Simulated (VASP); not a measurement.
Crystal: LaHf3.

```xyz
4
Lattice="4.5893 0.0000 0.0000 0.0000 4.5893 0.0000 0.0000 0.0000 4.5893" Properties=species:S:1:pos:R:3 pbc="T T T"
La    0.0000    0.0000    0.0000
Hf    0.0000    2.2946    2.2946
Hf    2.2946    2.2946    0.0000
Hf    2.2946    0.0000    2.2946
```

The cell was generated, and may not be a known phase.

* Program: VASP 6.6.1
* Task: relaxation of cell and atoms
* Functional: PBE
* Potentials or basis: VASP PAW PBE potentials, release 64 (La, Hf_pv)
* Cutoff: 600 eV
* k mesh: 10 × 10 × 10
* Occupations: gaussian, width 0.1 eV
* Spin: no spin polarisation

At the start: pressure 2.4 GPa; volume 24.16 Å³/atom.

**Question.** Where does the relaxation end?

**Answer.** Over 3 steps the energy falls by 5.4 meV/atom and the volume is 24.89 Å³/atom (+3.0 %); space group Pm-3m (No. 221, to 0.1 Å) before and after.

Step by step:
| step | energy change (eV) | largest force (eV/Å) | pressure (GPa) | volume (Å³) |
| --- | --- | --- | --- | --- |
| 1 | 0.0000 | 0.0000 | 2.42 | 96.66 |
| 2 | -0.0094 | 0.0000 | -1.68 | 101.84 |
| 3 | -0.0215 | 0.0000 | -0.01 | 99.58 |

Final structure:
```
La Hf
1.0
     4.63507    0.00000    0.00000
     0.00000    4.63507    0.00000
     0.00000    0.00000    4.63507
La Hf
1 3
Direct
  0.00000 0.00000 0.00000
  0.00000 0.50000 0.50000
  0.50000 0.50000 0.00000
  0.50000 0.00000 0.50000
```

Caveat: the highest band is partly filled, so the run has too few bands.

The PBE cell relaxation behind this (4 atoms in its input) took 4.6 min on one MPI rank of AMD EPYC 9R45 (Zen 5). Command: `mpirun -np 1 vasp_std > vasp.out`. The host was shared, so the time is rough.
